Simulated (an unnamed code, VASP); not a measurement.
**KSn: VASP beside the unnamed code**

```
K Sn
1.0
     0.00000    3.24422    3.24422
     3.24422    0.00000    3.24422
     3.24422    3.24422    0.00000
K Sn
1 1
Direct
  0.00000 0.00000 0.00000
  0.50000 0.50000 0.50000
```

Alike in both runs: task relaxation of cell and atoms; functional PBE; k mesh 5 × 5 × 5; no spin polarisation.

```csv
,VASP,unnamed code
version,VASP 6.6.1,unnamed code
potentials or method,"VASP PAW PBE potentials, release 64 (K_sv, Sn_d)",PAW plane waves
plane-wave cutoff (eV),500,420
occupations,"fermi-dirac, width 0.1 eV",fermi-dirac
valence electrons in the cell,23,23
```

The unnamed code gave:

```
gap on the k mesh at the Fermi level, each at its own relaxed structure (eV)  : none
relaxed volume (Å³/atom)                                                      : 45.20
relaxed length of the cell vector where the two differ most in proportion (Å) : 5.038
```

Problem. Which values does VASP return?

Solution. gap on the k mesh at the Fermi level, each at its own relaxed structure (eV): none; relaxed volume (Å³/atom): 45.45; relaxed length of the cell vector where the two differ most in proportion (Å): 5.047.

A gap of «none» marks a metal or a gap that the smearing closes.

Noted on VASP's run: the volume moved by over 15 %.
